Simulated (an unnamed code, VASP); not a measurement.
**SnO: VASP beside the unnamed code**

```
CELL_PARAMETERS angstrom
3.66774 0.00000 0.00000
0.00000 3.66774 0.00000
0.00000 0.00000 30.63340
ATOMIC_POSITIONS crystal
Sn 0.50000 0.00000 0.45987
Sn 0.00000 0.50000 0.54013
O 0.00000 0.00000 0.50000
O 0.50000 0.50000 0.50000
```

Change from the starting cell: biaxial strain -0.040, atoms relaxed.

Alike in both runs: functional PBE; dispersion D3(BJ); k mesh 6 × 6 × 1; occupations gaussian, width 0.02 eV; no spin polarisation.

The unnamed code relaxed the structure, and its values are those at the end. VASP's run is a single point on that final structure, the one shown.

```csv
,VASP,unnamed code
version,VASP 6.6.1,unnamed code
potentials or method,"VASP PAW PBE potentials, release 64 (Sn_d, O_h)","scalar-relativistic, plane waves, PAW"
plane-wave cutoff (eV),1000,420
valence electrons in the cell,40,40
```

```tsv
	VASP	unnamed code	unnamed code less VASP
gap on the k mesh at the Fermi level (eV)	3.14	3.15	+0.010
least direct gap on the mesh (eV)	3.25	3.26	+0.014
rms of the force components (eV/Å)	0.035	0.000	-0.0351
```

The unnamed code's warnings: stress scf threshold loose, xc potential rough in thin density.

How long it took:

|  | VASP | unnamed code |
| --- | --- | --- |
| wall time | not given | 20 s |
| run on | 1 core | 2 threads |
| processor | Intel Xeon Platinum 8259CL (Skylake/Cascade Lake) | Arm Neoverse V2 |
| launch command | `mpirun -np 1 vasp_std > vasp.out` | `dft run input.yaml --threads 2 --pin off --max-ram 5120MiB --backend cpu --events-out ev --progress --plain --runs-dir out` |

Each run was timed once on a shared host, so it is rough. The unnamed code's time covers its whole relaxation, of 5 steps. The unnamed code was a development build.
